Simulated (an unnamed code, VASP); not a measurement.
Two plane-wave programs on CO2

Contents of INCAR:

```
PREC = Accurate
ENCUT = 600
EDIFF = 1E-7
ISMEAR = -1
SIGMA = 0.05
LREAL = False
LASPH = True
NELM = 60
ALGO = Normal
ISIF = 3
LWAVE = False
LCHARG = False
GGA = PE
IBRION = 2
NSW = 60
EDIFFG = -0.01
```

The input KPOINTS:

```
regular mesh
0
Gamma
  8 8 4
```

Contents of POSCAR:

```
CO2
1.0
    2.6359112300     -2.3873781200      0.0000000000
    2.6359112300      2.3873781200      0.0000000000
    0.0000000000      0.0000000000      6.5871749100
O C
4 2
Direct
    0.3065085700      0.6934914300      0.6081566100
    0.6934914300      0.3065085700      0.3918433900
    0.1934914300      0.8065085700      0.1081566100
    0.8065085700      0.1934914300      0.8918433900
    0.5000000000      0.5000000000      0.5000000000
    0.0000000000      0.0000000000      0.0000000000
```

input.yaml

```yaml
crystal:
  lattice:
    - [2.63591123, -2.38737812, 0.0]
    - [2.63591123, 2.38737812, 0.0]
    - [0.0, 0.0, 6.58717491]
  atoms:
    - { symbol: O, position: [0.30650857, 0.69349143, 0.60815661] }
    - { symbol: O, position: [0.69349143, 0.30650857, 0.39184339] }
    - { symbol: O, position: [0.19349143, 0.80650857, 0.10815661] }
    - { symbol: O, position: [0.80650857, 0.19349143, 0.89184339] }
    - { symbol: C, position: [0.5, 0.5, 0.5] }
    - { symbol: C, position: [0.0, 0.0, 0.0] }
hamiltonian:
  xc: pbe
  pseudopotentials: { kind: paw }
kpoints:
  mp_grid: { grid: [8, 8, 4] }
scf:
  occupations: { method: fermi_dirac, width: 0.05 }
output:
  forces: true
  stress: true
  eigenvalues: true
relax:
  f_tol: 0.01
  max_steps: 40
  cell: { stress_tol: 0.05 }
```

Alike in both runs: task relaxation of cell and atoms; functional PBE; k mesh 8 × 8 × 4; occupations fermi-dirac, width 0.05 eV; no spin polarisation.

|  | VASP | unnamed code |
| --- | --- | --- |
| version | VASP 6.6.1 | unnamed code |
| potentials or method | VASP PAW PBE potentials, release 64 (O, C) | unnamed-code PAW |
| plane-wave cutoff (eV) | 600 | 420 |
| valence electrons in the cell | 32 | 32 |

|  | VASP | unnamed code | unnamed code less VASP |
| --- | --- | --- | --- |
| gap on the k mesh at the Fermi level, each at its own relaxed structure (eV) | 6.44 | 6.48 | +0.042 |
| relaxed volume (Å³/atom) | 17.36 | 19.06 | +1.705 |
| relaxed length of the cell vector where the two differ most in proportion (Å) | 3.884 | 4.029 | +0.1455 |

One of these differences is far larger than is usual between the two programs; its cause wasn't traced.

Noted on VASP's run: the standard files for N, O and F lose accuracy on very short bonds; the volume moved by over 15 %. Noted on the unnamed code's run: the volume moved by over 15 %; the plane-wave basis is chosen anew once the cell has moved, so the energies of steps on either side of that aren't comparable.

How long it took:

|  | VASP | unnamed code |
| --- | --- | --- |
| wall time | not given | 49 s |
| run on | 1 core | 2 threads |
| processor | Intel Xeon Platinum 8488C (Sapphire Rapids) | Intel Xeon Platinum 8488C (Sapphire Rapids) |
| launch command | `mpirun -np 1 vasp_std > vasp.out` | `dft run input.yaml --threads 2 --pin off --max-ram 5632MiB --backend cpu --events-out ev --progress --plain --runs-dir out` |

Each run was timed once on a host shared with other jobs, which can slow it. The unnamed code's time covers its whole relaxation, of 22 steps. The unnamed code was a development build.
